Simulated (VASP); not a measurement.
The system is Zn3S4.

```
Zn S
1.0
     5.28072    0.00000    0.00000
     0.00000    5.28072    0.00000
     0.00000    0.00000    5.28072
Zn S
3 4
Direct
  0.00000 0.00000 0.50000
  0.50000 0.00000 0.00000
  0.00000 0.50000 0.00000
  0.72069 0.72069 0.72069
  0.27931 0.27931 0.72069
  0.27931 0.72069 0.27931
  0.72069 0.27931 0.27931
```

The cell was generated, and may not be a known phase.

| Property | Result |
| --- | --- |
| Program | VASP 6.6.1 |
| Task | relaxation of cell and atoms |
| Functional | PBE |
| Potentials or basis | VASP PAW PBE potentials, release 64 (Zn, S) |
| Cutoff | 500 eV |
| k mesh | 3 × 3 × 3 |
| Occupations | gaussian, width 0.2 eV |
| Spin | no spin polarisation |

At the start: pressure -3.4 GPa; volume 21.04 Å³/atom.

Question: How do energy, volume and symmetry change on relaxing?

Answer: Over 7 steps the energy falls by 42.6 meV/atom and the volume is 21.25 Å³/atom (+1.0 %); space group P-43m (No. 215, to 0.1 Å) before and after.

Step by step:
| step | energy change (eV) | largest force (eV/Å) | pressure (GPa) | volume (Å³) |
| --- | --- | --- | --- | --- |
| 1 | 0.0000 | 0.7863 | -3.35 | 147.26 |
| 2 | -0.1548 | 0.3361 | 1.25 | 138.08 |
| 3 | -0.1552 | 0.3605 | 1.00 | 138.51 |
| 4 | -0.1921 | 0.3006 | 0.86 | 139.83 |
| 5 | -0.2681 | 0.1425 | 0.57 | 143.86 |
| 6 | -0.2839 | 0.1540 | 0.18 | 152.13 |
| 7 | -0.2984 | 0.0380 | 0.35 | 148.73 |

Final structure:
```yaml
crystal:
  lattice:
    - [5.29826, 0.00000, 0.00000]
    - [0.00000, 5.29826, 0.00000]
    - [0.00000, 0.00000, 5.29826]
  atoms:
    - { symbol: Zn, position: [0.00000, 0.00000, 0.50000] }
    - { symbol: Zn, position: [0.50000, 0.00000, 0.00000] }
    - { symbol: Zn, position: [0.00000, 0.50000, 0.00000] }
    - { symbol: S, position: [0.74322, 0.74322, 0.74322] }
    - { symbol: S, position: [0.25678, 0.25678, 0.74322] }
    - { symbol: S, position: [0.25678, 0.74322, 0.25678] }
    - { symbol: S, position: [0.74322, 0.25678, 0.25678] }
```

Caveat: the k points lie up to 0.40 Å⁻¹ apart in the final cell, too coarse for converged energies and pressures of a metal; the relaxation stopped at a loose force limit of 0.08 eV/Å, so its end isn't a converged minimum.

Time and hardware: the PBE cell relaxation behind this (7 atoms in its input) needed 3.3 min of wall time on one MPI rank of Intel Xeon (Emerald Rapids). Command: `mpirun -np 1 vasp_std > vasp.out`. The host was shared with other jobs.
